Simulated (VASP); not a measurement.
# GePt2 (Fm-3m) in VASP: single point with r2SCAN

Aim: the single point of GePt2 with r2SCAN.

Program: VASP 6.6.1. These are calculated values, not measurements. Logs are shortened: lines on timing, memory, paths and dates and some standing lists are left out, and cuts for length are marked.

## Step 1: The cell of the first run

The structure is cubic, space group Fm-3m (No. 225). Conventional cell: a = 5.833 Å, b = 5.833 Å, c = 5.833 Å, α = 90.00°, β = 90.00°, γ = 90.00°. Ge (site symmetry m-3m) has 8 Pt at 2.53 Å within 3.3 Å. Within 3.3 Å of Pt (site symmetry -43m) lie 4 Ge at 2.53 Å and 6 Pt at 2.92 Å.

## Step 2: Single point, r2SCAN

File POSCAR:

```
GePt2
1.0
    0.0000000000      2.9166751062      2.9166751062
    2.9166751062      0.0000000000      2.9166751062
    2.9166751062      2.9166751062      0.0000000000
Ge Pt
1 2
Direct
    0.0000000000      0.0000000000      0.0000000000
    0.2500000000      0.2500000000      0.2500000000
    0.7500000000      0.7500000000      0.7500000000
```

File INCAR.step1:

```
PREC     = Accurate       # precision mode
ENCUT    = 550            # plane-wave cutoff, eV
ISMEAR   = 0              # smearing method
SIGMA    = 0.1            # smearing width, eV
LREAL    = F              # projectors in reciprocal space
LASPH    = T              # aspherical terms in the spheres
NELM     = 120            # most SCF steps
NBANDS   = 24             # bands
GGA      = PE             # functional
ALGO     = Normal         # electronic algorithm
EDIFF    = 1E-5           # SCF threshold, eV
LWAVE    = T              # write WAVECAR
LCHARG   = F              # write CHGCAR
GGA_COMPAT= F
```

File INCAR.step2:

```
PREC     = Accurate       # precision mode
ENCUT    = 550            # plane-wave cutoff, eV
EDIFF    = 1E-6           # SCF threshold, eV
ISMEAR   = 0              # smearing method
SIGMA    = 0.1            # smearing width, eV
LREAL    = F              # projectors in reciprocal space
LASPH    = T              # aspherical terms in the spheres
NELM     = 120            # most SCF steps
ALGO     = Normal         # electronic algorithm
ISIF     = 2              # what is computed and relaxed
LWAVE    = F              # write WAVECAR
LCHARG   = F              # write CHGCAR
METAGGA  = R2SCAN         # meta-GGA
LMIXTAU  = T            
NBANDS   = 24             # bands
ISTART   = 1            
GGA_COMPAT= F
```

File KPOINTS:

```
regular mesh
0
Gamma
  6 6 6
```

Potentials or basis: VASP PAW PBE potentials, release 64 (Ge_d, Pt).

Launch:

```bash
cat potpaw_PBE.64/Ge_d/POTCAR potpaw_PBE.64/Pt/POTCAR > POTCAR
cp INCAR.step1 INCAR
mpirun -np 1 vasp_std > vasp.out
cp INCAR.step2 INCAR
mpirun -np 1 vasp_std > vasp.out
```

OUTCAR:

```text
PREC = Accurate
   ENCUT = 550
   EDIFF = 1E-6
   ISMEAR = 0
   LREAL = F
   LASPH = T
   NELM = 120
   ISIF = 2
   METAGGA = R2SCAN
   ISTART = 1

 ion  position               nearest neighbor table
   1  0.000  0.000  0.000-   2 2.53   3 2.53   3 2.53   3 2.53   3 2.53   2 2.53   2 2.53   2 2.53

   2  0.250  0.250  0.250-   1 2.53   1 2.53   1 2.53   1 2.53   3 2.92   3 2.92   3 2.92   3 2.92
                             3 2.92   3 2.92
   3  0.750  0.750  0.750-   1 2.53   1 2.53   1 2.53   1 2.53   2 2.92   2 2.92   2 2.92   2 2.92
                             2 2.92   2 2.92

  LATTYP: Found a face centered cubic cell.
 ALAT       =     5.8333502124

  Lattice vectors:

 A1 = (   0.0000000000,   2.9166751062,   2.9166751062)
 A2 = (   2.9166751062,   0.0000000000,   2.9166751062)
 A3 = (   2.9166751062,   2.9166751062,   0.0000000000)

Analysis of symmetry for initial positions (statically):
=====================================================================
 Subroutine PRICEL returns:
 Original cell was already a primitive cell.

 Routine SETGRP: Setting up the symmetry group for a
 face centered cubic supercell.

 Subroutine GETGRP returns: Found 48 space group operations
 (whereof 48 operations were pure point group operations)
 out of a pool of 48 trial point group operations.

The static configuration has the point symmetry O_h .

Analysis of symmetry for dynamics (positions and initial velocities):
=====================================================================
 Subroutine PRICEL returns:
 Original cell was already a primitive cell.

 Routine SETGRP: Setting up the symmetry group for a
 face centered cubic supercell.

 Subroutine GETGRP returns: Found 48 space group operations
 (whereof 48 operations were pure point group operations)
 out of a pool of 48 trial point group operations.

The dynamic configuration has the point symmetry O_h .

 Subroutine INISYM returns: Found 48 space group operations
 (whereof 48 operations are pure point group operations),
 and found     1 'primitive' translations

----------------------------------------------------------------------------------------

                                     Primitive cell

  volume of cell :      49.6243

  direct lattice vectors                    reciprocal lattice vectors
     0.000000000  2.916675106  2.916675106    -0.171428075  0.171428075  0.171428075
     2.916675106  0.000000000  2.916675106     0.171428075 -0.171428075  0.171428075
     2.916675106  2.916675106  0.000000000     0.171428075  0.171428075 -0.171428075

  length of vectors
     4.124801492  4.124801492  4.124801492     0.296922136  0.296922136  0.296922136

  position of ions in fractional coordinates (direct lattice)
     0.000000000  0.000000000  0.000000000
     0.250000000  0.250000000  0.250000000
     0.750000000  0.750000000  0.750000000

  ion indices of the primitive-cell ions
   primitive index   ion index
                 1           1
                 2           2
                 3           3

----------------------------------------------------------------------------------------

 KPOINTS: regular mesh

Automatic generation of k-mesh.
 Grid dimensions read from file:
 generate k-points for:    6    6    6

 Generating k-lattice:

  Cartesian coordinates                     Fractional coordinates (reciprocal lattice)
    -0.028571346  0.028571346  0.028571346     0.166666667  0.000000000  0.000000000
     0.028571346 -0.028571346  0.028571346     0.000000000  0.166666667  0.000000000
     0.028571346  0.028571346 -0.028571346     0.000000000  0.000000000  0.166666667

  Length of vectors
     0.049487023  0.049487023  0.049487023

  Shift w.r.t. Gamma in fractional coordinates (k-lattice)
     0.000000000  0.000000000  0.000000000

 Subroutine IBZKPT returns following result:
 ===========================================

 Found     16 irreducible k-points:

 Following reciprocal coordinates:
            Coordinates               Weight
  0.000000  0.000000  0.000000      1.000000
  0.166667  0.000000  0.000000      8.000000
  0.333333  0.000000  0.000000      8.000000
  0.500000  0.000000  0.000000      4.000000
  0.166667  0.166667  0.000000      6.000000
  0.333333  0.166667  0.000000     24.000000
[... 8 lines left out ...]
 -0.333333  0.333333  0.166667     24.000000
 -0.333333  0.500000  0.166667     12.000000
   k-points           NKPTS =     16   k-points in BZ     NKDIM =     16   number of bands    NBANDS=     24
   number of dos      NEDOS =    301   number of ions     NIONS =      3
   total plane-waves  NPLWV =  32768
   dimension x,y,z NGX =    32 NGY =   32 NGZ =   32
   dimension x,y,z NGXF=    64 NGYF=   64 NGZF=   64
   ions per type =               1   2
   NGX,Y,Z   is equivalent  to a cutoff of  12.90, 12.90, 12.90 a.u.
   NGXF,Y,Z  is equivalent  to a cutoff of  25.79, 25.79, 25.79 a.u.
 SYSTEM =  unknown system
   PREC   = accura    normal or accurate (medium, high low for compatibility)
   ISTART =      1    job   : 0-new  1-cont  2-samecut
   ICHARG =      0    charge: 1-file 2-atom 10-const
   ISPIN  =      1    spin polarized calculation?
   LNONCOLLINEAR =      F non collinear calculations
   LSORBIT =      F    spin-orbit coupling
   LASPH  =      T    aspherical Exc in radial PAW
   ENCUT  =  550.0 eV  40.42 Ry    6.36 a.u.   7.89  7.89  7.89*2*pi/ulx,y,z
   NELM   =    120;   NELMIN=  2; NELMDL=  0     # of ELM steps
   EDIFF  = 0.1E-05   stopping-criterion for ELM
   LREAL  =      F    real-space projection
   EDIFFG = 0.1E-04   stopping-criterion for IOM
   NSW    =      0    number of steps for IOM
   IBRION =     -1    ionic relax: 0-MD 1-quasi-New 2-CG
   NFREE  =      0    steps in history (QN), initial steepest desc. (CG)
   ISIF   =      2    stress and relaxation
   ISYM   =      2    0-nonsym 1-usesym 2-fastsym
   POTIM  = 0.5000    time-step for ionic-motion
   TEBEG  =    0.0;   TEEND  =   0.0 temperature during run
   PSTRESS=    0.0 pullay stress
   NELECT =      34.0000    total number of electrons
   NUPDOWN=      -1.0000    fix difference up-down
   EMIN   =  10.00;   EMAX   =-10.00  energy-range for DOS
   EFERMI =   0.00;   METHOD = LEGACY
   ISMEAR =     0;   SIGMA  =   0.10  broadening in eV -4-tet -1-fermi 0-gaus
   EFERMI_NEDOS =   21; number of points for ismear=-14 and -15
   IALGO  =     38    algorithm
   IMIX   =      4    mixing-type and parameters
     AMIX     =   0.40;   BMIX     =  1.00
     AMIX_MAG =   1.60;   BMIX_MAG =  1.00
  volume/ion in A,a.u.               =      16.54       111.63
  Fermi-wavevector in a.u.,A,eV,Ry     =   1.443233  2.727315 28.339863  2.082921
  Thomas-Fermi vector in A             =   2.561664
   LORBIT       =      0    0 simple, 1 ext, 2 COOP (PROOUT), +10 PAW based schemes
   METAGGA = R2SCAN    functional components
   LHFCALC =     F    Hartree Fock is set to
   AEXX    =    0.0000 exact exchange contribution
   IVDW    =     0    specifies the selected vdW correction
   LEPSILON=     F    determine dielectric tensor
   LRPA    =     F    only Hartree local field effects (RPA)
 non-spin polarized calculation
 Gauss-broadening in eV      SIGMA  =   0.10
  energy-cutoff  :      550.00
  volume of cell :       49.62
 maximum number of plane-waves:      1464
   NGX = 15   NGY = 15   NGZ = 15

 number of electron      33.9999984 magnetization

 Free energy of the ion-electron system (eV)
  ---------------------------------------------------
  ext. energy  EPLUGINS =         0.00000000
  ---------------------------------------------------
  free energy    TOTEN  =      -118.09247586 eV

  energy without entropy =     -118.08631695  energy(sigma->0) =     -118.08939641

 E-fermi :   9.5234     XC(G=0): -13.5176

 val. band max:        9.4324481829   @ k =  -0.3333   0.5000   0.1667
 cond. band min:       9.5585507763   @ k =  -0.3333   0.3333   0.0000
 fundamental gap:      0.1261025934
 Fermi energy:         9.5233891831

 k-point     1 :       0.0000    0.0000    0.0000
  band No.  band energies     occupation
      1     -16.5785      2.00000
      2     -16.5785      2.00000
      3     -16.5785      2.00000
      4     -16.5427      2.00000
      5     -16.5427      2.00000
      6      -3.6428      2.00000
[... 16 lines left out ...]
     23      14.5231      0.00000
     24      17.6565      0.00000

 k-point     2 :       0.1667    0.0000    0.0000
  band No.  band energies     occupation
      1     -16.5806      2.00000
      2     -16.5789      2.00000
      3     -16.5789      2.00000
      4     -16.5420      2.00000
      5     -16.5420      2.00000
      6      -3.2895      2.00000
[... 16 lines left out ...]
     23      15.6664      0.00000
     24      19.1503      0.00000

 k-point     3 :       0.3333    0.0000    0.0000
  band No.  band energies     occupation
      1     -16.5850      2.00000
      2     -16.5796      2.00000
      3     -16.5796      2.00000
      4     -16.5405      2.00000
      5     -16.5405      2.00000
      6      -2.4246      2.00000
[... 16 lines left out ...]
     23      17.1711      0.00000
     24      19.0223      0.00000

 k-point     4 :       0.5000    0.0000    0.0000
  band No.  band energies     occupation
      1     -16.5872      2.00000
      2     -16.5800      2.00000
      3     -16.5800      2.00000
      4     -16.5397      2.00000
      5     -16.5397      2.00000
      6      -1.8583      2.00000
[... 16 lines left out ...]
     23      17.8381      0.00000
     24      20.2935      0.00000

 k-point     5 :       0.1667    0.1667    0.0000
  band No.  band energies     occupation
      1     -16.5815      2.00000
      2     -16.5789      2.00000
      3     -16.5789      2.00000
      4     -16.5425      2.00000
      5     -16.5410      2.00000
      6      -3.1769      2.00000
[... 16 lines left out ...]
     23      16.7286      0.00000
     24      20.0457      0.00000

 k-point     6 :       0.3333    0.1667    0.0000
  band No.  band energies     occupation
      1     -16.5847      2.00000
      2     -16.5800      2.00000
      3     -16.5795      2.00000
      4     -16.5416      2.00000
      5     -16.5394      2.00000
      6      -2.4853      2.00000
[... 16 lines left out ...]
     23      17.8361      0.00000
     24      20.6244      0.00000
[... 163 lines left out ...]
 k-point    13 :       0.5000    0.5000    0.0000
  band No.  band energies     occupation
      1     -16.5909      2.00000
      2     -16.5801      2.00000
      3     -16.5801      2.00000
      4     -16.5419      2.00000
      5     -16.5359      2.00000
      6      -1.3437      2.00000
[... 16 lines left out ...]
     23      20.7915      0.00000
     24      22.9421      0.00000

 k-point    14 :       0.5000    0.3333    0.1667
  band No.  band energies     occupation
      1     -16.5864      2.00000
      2     -16.5820      2.00000
      3     -16.5799      2.00000
      4     -16.5409      2.00000
      5     -16.5382      2.00000
      6      -1.8433      2.00000
[... 16 lines left out ...]
     23      20.3058      0.00000
     24      20.4540      0.00000

 k-point    15 :      -0.3333    0.3333    0.1667
  band No.  band energies     occupation
      1     -16.5860      2.00000
      2     -16.5842      2.00000
      3     -16.5801      2.00000
      4     -16.5402      2.00000
      5     -16.5379      2.00000
      6      -1.4633      2.00000
[... 16 lines left out ...]
     23      18.9086      0.00000
     24      20.9652      0.00000

 k-point    16 :      -0.3333    0.5000    0.1667
  band No.  band energies     occupation
      1     -16.5883      2.00000
      2     -16.5829      2.00000
      3     -16.5801      2.00000
      4     -16.5409      2.00000
      5     -16.5369      2.00000
      6      -1.3165      2.00000
[... 16 lines left out ...]
     23      19.1151      0.00000
     24      22.4607      0.00000

------------------------ aborting loop because EDIFF is reached ----------------------------------------

  FORCE on cell =-STRESS in cart. coord.  units (eV):
  Direction    XX          YY          ZZ          XY          YZ          ZX
  --------------------------------------------------------------------------------------
  -------------------------------------------------------------------------------------
  Total        0.1097811      0.1097811      0.1097811     -0.0000000     -0.0000000      0.0000000
  in kB        3.5444108      3.5444108      3.5444108     -0.0000000     -0.0000000      0.0000000
  external PRESSURE =       3.5444108 kB  Pullay stress =       0.0000000 kB

 VOLUME and BASIS-vectors are now :
 -----------------------------------------------------------------------------
  energy-cutoff  :      550.00
  volume of cell :       49.62
      direct lattice vectors                 reciprocal lattice vectors
     0.000000000  2.916675106  2.916675106    -0.171428075  0.171428075  0.171428075
     2.916675106  0.000000000  2.916675106     0.171428075 -0.171428075  0.171428075
     2.916675106  2.916675106  0.000000000     0.171428075  0.171428075 -0.171428075

 POSITION                                       TOTAL-FORCE (eV/Angst)
 -----------------------------------------------------------------------------------
      0.00000      0.00000      0.00000         0.000000      0.000000      0.000000
      1.45834      1.45834      1.45834         0.000000      0.000000      0.000000
      4.37501      4.37501      4.37501        -0.000000     -0.000000     -0.000000
 -----------------------------------------------------------------------------------
    total drift:                                0.000000     -0.000000      0.000000

  FREE ENERGIE OF THE ION-ELECTRON SYSTEM (eV)
  ---------------------------------------------------
  free  energy   TOTEN  =      -118.0924758587 eV

  energy  without entropy=     -118.0863169514  energy(sigma->0) =     -118.08939641
```

Wall time 62 s (1 thread of Intel Xeon (Emerald Rapids), shared host); peak memory 0.19 GiB.

Results:

| Quantity | Value |
| --- | --- |
| Free energy | -118.0925 eV |
| Pressure | 0.4 GPa |
| Band gap on the k mesh | zero (bands 17 and 18 overlap by 2.77 eV) |

Caveat: the PAW data sets were made with another functional, which shifts forces and pressure a little; spin-orbit coupling is left out, which moves the levels of the heavy elements.

The gap in the log of VASP goes by the Fermi energy; the results here count the filled bands.